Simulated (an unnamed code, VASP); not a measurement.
**Rh in VASP and in the unnamed code**

```
CELL_PARAMETERS angstrom
3.83728 0.00000 0.00000
0.00000 3.83728 0.00000
0.00000 0.00000 3.83728
ATOMIC_POSITIONS crystal
Rh 0.99995 0.99995 0.99995
Rh 0.50005 0.00005 0.49995
Rh 0.49995 0.50005 0.00005
Rh 0.00005 0.49995 0.50005
```

Alike in both runs: functional PBE; k mesh 4 × 4 × 4; occupations gaussian, width 0.1 eV; no spin polarisation.

The unnamed code relaxed the structure, and its values are those at the end. VASP's run is a single point on that final structure, the one shown.

```csv
,VASP,unnamed code
version,VASP 6.6.1,unnamed code
potentials or method,"VASP PAW PBE potentials, release 64 (Rh_pv)","scalar-relativistic, plane waves, PAW"
plane-wave cutoff (eV),520,420
valence electrons in the cell,60,68
```

```tsv
	VASP	unnamed code	unnamed code less VASP
gap on the k mesh at the Fermi level (eV)	none	none	-
pressure (GPa)	0.1	0.1	-0.05
```

A gap of «none» marks a metal or a gap that the smearing closes. VASP's potentials hold 60 valence electrons a cell and the unnamed code's 68, so a difference there can come from the potentials and not from the codes.

The k mesh is coarse, so the values compare programs but aren't converged.
